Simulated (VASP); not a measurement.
Br:

```xyz
1
Lattice="-1.4062 1.4062 1.4062 1.4062 -1.4062 1.4062 1.4062 1.4062 -1.4062" Properties=species:S:1:pos:R:3 pbc="T T T"
Br    0.0000    0.0000    0.0000
```

```yaml
Program: VASP 6.6.1
Task: relaxation of cell and atoms
Functional: PBE
Potentials_or_basis: VASP PAW PBE potentials, release 64 (Br)
Cutoff: 600 eV
k_mesh: 20 × 20 × 20
Occupations: fermi-dirac, width 0.05 eV
Spin: no spin polarisation
```

At the start: pressure 215.2 GPa; volume 11.12 Å³/atom.

Problem. How do energy, volume and symmetry change on relaxing?

Solution. Over 27 steps the energy falls by 4603.2 meV/atom and the volume is 26.70 Å³/atom (+140.0 %); space group Im-3m (No. 229, to 0.1 Å) before and after.

Step by step:
```tsv
step	energy change (eV)	largest force (eV/Å)	pressure (GPa)	volume (Å³)
1	0.0000	0.0000	215.22	11.12
2	-4.0236	0.0000	-3.13	56.69
3	-4.1167	0.0000	-3.16	51.92
4	-4.1954	0.0000	-3.28	48.00
5	-4.5951	0.0000	1.87	25.24
6	-4.5808	0.0000	-2.17	29.64
7	-4.6028	0.0000	-0.32	27.04
8	-4.6031	0.0000	0.10	26.63
9	-4.6031	0.0000	0.09	26.63
10	-4.6031	0.0000	0.09	26.63
11	-4.6031	0.0000	0.09	26.63
12	-4.6031	0.0000	0.09	26.63
13	-4.6031	0.0000	0.09	26.63
14	-4.6031	0.0000	0.09	26.63
15	-4.6031	0.0000	0.09	26.63
16	-4.6031	0.0000	0.09	26.63
17	-4.6031	0.0000	0.09	26.63
18	-4.6031	0.0000	0.09	26.63
19	-4.6031	0.0000	0.09	26.63
20	-4.6031	0.0000	0.09	26.63
21	-4.6031	0.0000	0.09	26.63
22	-4.6031	0.0000	0.10	26.63
23	-4.6031	0.0000	0.10	26.63
24	-4.6031	0.0000	0.12	26.64
25	-4.6032	0.0000	0.08	26.65
26	-4.6032	0.0000	0.06	26.66
27	-4.6032	0.0000	0.02	26.70
```

Final structure:
```cif
data_structure
_symmetry_space_group_name_H-M 'P 1'
_symmetry_Int_Tables_number 1
_cell_length_a 3.2611
_cell_length_b 3.2611
_cell_length_c 3.2611
_cell_angle_alpha 109.471
_cell_angle_beta 109.471
_cell_angle_gamma 109.471
_cell_volume 26.70
loop_
_atom_site_label
_atom_site_type_symbol
_atom_site_fract_x
_atom_site_fract_y
_atom_site_fract_z
_atom_site_occupancy
Br1 Br 0.00000 0.00000 0.00000 1
```

Caveat: the volume moved by over 15 % at a fixed basis, so the end points are rough; an odd number of electrons without spin polarisation forces a metal; a magnetic or distorted state may lie lower.

The PBE cell relaxation behind this needed 95 s (wall time) on one MPI rank of Intel Xeon Platinum 8488C (Sapphire Rapids). Command: `mpirun -np 1 vasp_std > vasp.out`. The host was shared with other jobs.
